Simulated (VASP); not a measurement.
# Ni10O in VASP: single point with PBE+D3(BJ)

Aim: the single point of Ni10O with PBE+D3(BJ).

Everything below comes from runs of VASP 6.6.1. Logs are shortened: lines on timing, memory, paths and dates and some standing lists are left out, and cuts for length are marked.

## 1. The cell of the first run

The cell holds a slab with vacuum, 11 atoms: a = 3.478 Å, b = 3.478 Å, c = 25.956 Å, α = 90.00°, β = 90.00°, γ = 90.00°.

## 2. Single point, PBE+D3(BJ), collinear spin, ferromagnetic start

INCAR reads:

```
SYSTEM = Ni10O
PREC = Accurate ; ENCUT = 520
EDIFF = 1E-6 ; ISMEAR = 0
SIGMA = 0.1 ; LREAL = .False.
LASPH = .True. ; NELM = 150
ALGO = Normal ; ISIF = 2
LWAVE = .False. ; LCHARG = .False.
ISPIN = 2 ; MAGMOM = 0.84 0.84 0.74 0.74 0.74 0.74 0.74 0.74 0.83 0.83 2
LORBIT = 11 ; LMAXMIX = 4
LDIPOL = .True. ; IDIPOL = 3
DIPOL = 0.5 0.5 0.480 ; GGA = PE
IVDW = 12 ; NBANDS = 68
KPAR = 4
```

KPOINTS reads:

```
Automatic mesh
0
Gamma
  8 8 1
  0 0 0
```

POSCAR reads:

```
Ni10O
1.0
    3.4781861089      0.0000000000      0.0000000000
    0.0000000000      3.4781861089      0.0000000000
    0.0000000000      0.0000000000     25.9563722178
Ni O
10 1
Direct
    0.0000000000      0.5000000000      0.3274725732
    0.5000000000      0.0000000000      0.3274725732
    0.5000000000      0.5000000000      0.3944731940
    0.0000000000      0.0000000000      0.3944731940
    0.0000000000      0.5000000000      0.4623563870
    0.5000000000      0.0000000000      0.4619211589
    0.5000000000      0.5000000000      0.5295959682
    0.0000000000      0.0000000000      0.5295959682
    0.0000000000      0.5000000000      0.6001507140
    0.5000000000      0.0000000000      0.5948175449
    0.5000000000      0.0000000000      0.6581622405
```

Potentials or basis: VASP PAW PBE potentials, release 64 (Ni, O).

On the command line:

```console
$ cat potpaw_PBE.64/Ni/POTCAR potpaw_PBE.64/O/POTCAR > POTCAR
$ mpirun -np 4 vasp_std > vasp.out
```

OUTCAR:

```text
SYSTEM = Ni10O
   PREC = Accurate
   ENCUT = 520
   EDIFF = 1E-6
   ISMEAR = 0
   LREAL = .False.
   LASPH = .True.
   NELM = 150
   ISIF = 2
   ISPIN = 2
   LORBIT = 11
   GGA = PE
   IVDW = 12
 IVDW          = 12

 ion  position               nearest neighbor table
   1  0.000  0.500  0.327-   3 2.46   4 2.46   4 2.46   3 2.46   2 2.46   2 2.46   2 2.46   2 2.46

   2  0.500  0.000  0.327-   3 2.46   4 2.46   3 2.46   4 2.46   1 2.46   1 2.46   1 2.46   1 2.46

   3  0.500  0.500  0.394-   1 2.46   2 2.46   2 2.46   1 2.46   4 2.46   4 2.46   4 2.46   4 2.46
                             6 2.47   6 2.47   5 2.48   5 2.48
   4  0.000  0.000  0.394-   1 2.46   2 2.46   1 2.46   2 2.46   3 2.46   3 2.46   3 2.46   3 2.46
                             6 2.47   6 2.47   5 2.48   5 2.48
   5  0.000  0.500  0.462-   6 2.46   6 2.46   6 2.46   6 2.46   8 2.46   8 2.46   7 2.46   7 2.46
                             3 2.48   4 2.48   4 2.48   3 2.48
   6  0.500  0.000  0.462-   5 2.46   5 2.46   5 2.46   5 2.46   4 2.47   4 2.47   3 2.47   3 2.47
                             7 2.47   8 2.47   8 2.47   7 2.47
   7  0.500  0.500  0.530-  10 2.43  10 2.43   8 2.46   8 2.46   8 2.46   8 2.46   5 2.46   5 2.46
                             6 2.47   6 2.47   9 2.53   9 2.53
   8  0.000  0.000  0.530-  10 2.43  10 2.43   7 2.46   7 2.46   7 2.46   7 2.46   5 2.46   5 2.46
                             6 2.47   6 2.47   9 2.53   9 2.53
   9  0.000  0.500  0.600-  10 2.46  10 2.46  10 2.46  10 2.46   8 2.53   7 2.53   7 2.53   8 2.53

  10  0.500  0.000  0.595-  11 1.64   8 2.43   7 2.43   7 2.43   8 2.43   9 2.46   9 2.46   9 2.46
                             9 2.46
  11  0.500  0.000  0.658-  10 1.64

  LATTYP: Found a simple tetragonal cell.
 ALAT       =     3.4781861089
 C/A-ratio  =     7.4626174118

  Lattice vectors:

 A1 = (   3.4781861089,   0.0000000000,   0.0000000000)
 A2 = (   0.0000000000,   3.4781861089,   0.0000000000)
 A3 = (   0.0000000000,   0.0000000000,  25.9563722178)

Analysis of symmetry for initial positions (statically):
=====================================================================
 Subroutine PRICEL returns:
 Original cell was already a primitive cell.

 Routine SETGRP: Setting up the symmetry group for a
 simple tetragonal supercell.

 Subroutine GETGRP returns: Found  8 space group operations
 (whereof  4 operations were pure point group operations)
 out of a pool of 16 trial point group operations.

The static configuration has the point symmetry C_2v.
 The point group associated with its full space group is C_4v.

[... 201 lines left out ...]
      2      -9.2566      1.00000
      3      -8.0212      1.00000
      4      -6.3412      1.00000
      5      -5.7182      1.00000
      6      -5.1660      1.00000
[... 1009 lines left out ...]
     64       1.3027      0.00000
     65       4.1491      0.00000
 Fermi energy:        -0.4915295884

 spin component 2

 k-point     1 :       0.0000    0.0000    0.0000
  band No.  band energies     occupation
      1     -17.5725      1.00000
      2      -9.2846      1.00000
      3      -8.0305      1.00000
      4      -6.3025      1.00000
      5      -5.2311      1.00000
      6      -4.9198      1.00000
[... 1009 lines left out ...]
     64       1.8288      0.00000
     65       4.4405      0.00000
 [bands above 65 left out]

------------------------ aborting loop because EDIFF is reached ----------------------------------------

 vacuum level on the upper side and lower side of the slab       (xc-potential included)         1.191        -1.192

 Edisp (eV)   -3.74437

 E8    (eV) :    -1.6591

  FORCE on cell =-STRESS in cart. coord.  units (eV):
  Direction    XX          YY          ZZ          XY          YZ          ZX
  --------------------------------------------------------------------------------------
  -------------------------------------------------------------------------------------
  Total      -2.83449    -2.83449    -0.37784     0.00000     0.00000     0.00000
  in kB     -14.46223   -14.46223    -1.92782     0.00000     0.00000     0.00000
  external pressure =      -10.28 kB  Pullay stress =        0.00 kB

 VOLUME and BASIS-vectors are now :
 -----------------------------------------------------------------------------
  energy-cutoff  :      520.00
  volume of cell :      314.01
      direct lattice vectors                 reciprocal lattice vectors
     3.478186109  0.000000000  0.000000000     0.287506180  0.000000000  0.000000000
     0.000000000  3.478186109  0.000000000     0.000000000  0.287506180  0.000000000
     0.000000000  0.000000000 25.956372218     0.000000000  0.000000000  0.038526185

 POSITION                                       TOTAL-FORCE (eV/Angst)
 -----------------------------------------------------------------------------------
      0.00000      1.73909      8.50000         0.000000      0.000000      0.151549
      1.73909      0.00000      8.50000         0.000000      0.000000      0.166152
      1.73909      1.73909     10.23909         0.000000      0.000000     -0.154091
      0.00000      0.00000     10.23909         0.000000      0.000000     -0.154091
      0.00000      1.73909     12.00109         0.000000      0.000000      0.009293
      1.73909      0.00000     11.98980         0.000000      0.000000     -0.004624
      1.73909      1.73909     13.74639         0.000000      0.000000     -0.014463
      0.00000      0.00000     13.74639         0.000000      0.000000     -0.014463
      0.00000      1.73909     15.57774         0.000000      0.000000      0.031563
      1.73909      0.00000     15.43931         0.000000      0.000000     -0.155100
      1.73909      0.00000     17.08350         0.000000      0.000000      0.138275
 -----------------------------------------------------------------------------------
    total drift:                                0.000000      0.000000      0.003499

  FREE ENERGIE OF THE ION-ELECTRON SYSTEM (eV)
  ---------------------------------------------------
  free  energy   TOTEN  =       -60.6812340106 eV

  energy  without entropy=      -60.5929822823  energy(sigma->0) =      -60.63710815

 vacuum level on the upper side and lower side of the slab         6.868         4.439

 total charge

# of ion       s       p       d       tot
------------------------------------------
    1        0.483   0.357   8.327   9.166
    2        0.482   0.357   8.325   9.165
    3        0.507   0.521   8.325   9.353
    4        0.507   0.521   8.325   9.353
    5        0.508   0.523   8.323   9.354
    6        0.508   0.520   8.331   9.359
    7        0.508   0.524   8.327   9.359
    8        0.508   0.524   8.327   9.359
    9        0.399   0.314   8.345   9.058
   10        0.590   0.680   8.319   9.589
   11        1.608   3.197   0.000   4.805
--------------------------------------------------
tot          6.608   8.037  83.274  97.919

 magnetization (x)

# of ion       s       p       d       tot
------------------------------------------
    1       -0.002  -0.019   0.747   0.726
    2       -0.002  -0.019   0.755   0.734
    3       -0.007  -0.025   0.681   0.649
    4       -0.007  -0.025   0.681   0.649
    5       -0.008  -0.027   0.689   0.654
    6       -0.007  -0.027   0.680   0.646
    7       -0.004  -0.027   0.691   0.660
    8       -0.004  -0.027   0.691   0.660
    9       -0.011  -0.017   0.768   0.739
   10       -0.003  -0.016   0.815   0.796
   11        0.006   0.581   0.000   0.588
--------------------------------------------------
tot         -0.049   0.352   7.199   7.502
```

Wall time 18 min (4 MPI ranks of Oxide Virtual Turin-like, shared host); peak memory 0.83 GiB.

What came out:

```
Free energy                                           : -60.6812 eV
Largest force                                         : 0.166 eV/Å
Net moment                                            : 7.51 μB per cell
Site moments                                          : Ni +0.73, +0.65, +0.66, +0.74, +0.80 (each value once); O +0.59 μB
Valence electrons inside the program's atomic spheres : Ni 9.17, 9.16, 9.35, 9.36, 9.06, 9.59 (each value once); O 4.80
Dispersion energy per atom                            : -0.340 eV
```

Forces on the atoms (eV/Å):
```
Ni   0.000  0.000  0.152
Ni   0.000  0.000  0.166
Ni   0.000  0.000 -0.154
Ni   0.000  0.000 -0.154
Ni   0.000  0.000  0.009
Ni   0.000  0.000 -0.005
Ni   0.000  0.000 -0.014
Ni   0.000  0.000 -0.014
Ni   0.000  0.000  0.032
Ni   0.000  0.000 -0.155
O    0.000  0.000  0.138
```

Levels at points of the mesh, in eV from the Fermi level:
Spin up:
| k point | band 54 | band 55 | band 56 | band 57 | band 58 | band 59 | band 60 | band 61 |
| --- | --- | --- | --- | --- | --- | --- | --- | --- |
| (0.00, 0.00, 0.00) | -0.50 | -0.47 | -0.43 | -0.16 | 0.02 | 1.39 | 3.41 | 3.41 |
| (0.50, 0.00, 0.00) | -0.77 | -0.61 | -0.57 | -0.21 | -0.08 | 0.86 | 1.16 | 2.65 |
| (0.50, 0.50, 0.00) | -0.27 | 0.42 | 0.42 | 0.57 | 0.59 | 0.94 | 0.99 | 1.05 |
Spin down:
```tsv
k point	band 45	band 46	band 47	band 48	band 49	band 50	band 51	band 52	band 53	band 54
(0.00, 0.00, 0.00)	0.00	0.00	0.01	0.20	0.29	0.29	0.39	0.40	0.42	0.42
(0.50, 0.00, 0.00)	-0.60	-0.59	-0.58	-0.55	-0.41	-0.28	-0.09	-0.08	-0.06	0.18
(0.50, 0.50, 0.00)	-0.26	-0.20	-0.09	-0.09	0.07	0.07	0.08	0.18	0.18	0.41
```
